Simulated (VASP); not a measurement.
Input of a VASP 6.6.1 run:

File INCAR:

```
  ALGO = Normal
  EDIFF = 1E-6
  ENCUT = 520
  GGA = PE
  ISIF = 2
  ISMEAR = -1
  LASPH = T
  LCHARG = F
  LREAL = F
  LWAVE = F
  NBANDS = 20
  NELM = 60
  PREC = Accurate
  SIGMA = 0.086
```

The input KPOINTS:

```
k-points
0
Gamma
  4 4 4
```

File POSCAR:

```
SnTe2
1.0
    2.0982320000      1.2114150000      6.3208540000
   -2.0982320000      1.2114150000      6.3208540000
    0.0000000000     -2.4228300000      6.3208540000
Sn Te
1 2
Direct
    0.0049758240     -0.0073083276     -0.0021002835
    0.2725921862      0.2180491233      0.2283627997
    0.7294952859      0.7662991284      0.7751599536
```

Potentials or basis: VASP PAW PBE potentials, release 64 (Sn_d, Te).

Command:

```bash
$ cat potpaw_PBE.64/Sn_d/POTCAR potpaw_PBE.64/Te/POTCAR > POTCAR
$ mpirun -np 1 vasp_std > vasp.out
```

Predict the pressure.

1.7 GPa.

What does it give for the band gap on the k mesh?

Zero (bands 13 and 14 overlap by 0.37 eV).

Predict the largest force.

0.424 eV/Å.

Stress tensor (GPa, compression positive):
```
2.53 0.59 1.32
0.59 1.87 0.74
1.32 0.74 0.76
```

Caveat: the k points lie up to 0.44 Å⁻¹ apart; the atoms stand as in a frame of molecular dynamics; semilocal functionals underestimate gaps, so a narrow gap can read as zero; spin-orbit coupling is left out, which moves the levels of the heavy elements.

The PBE single point behind this (3 atoms in its input) took 70 s (wall time) on one MPI rank of Intel Xeon Platinum 8488C (Sapphire Rapids). The host was shared with other jobs, which can slow a run.
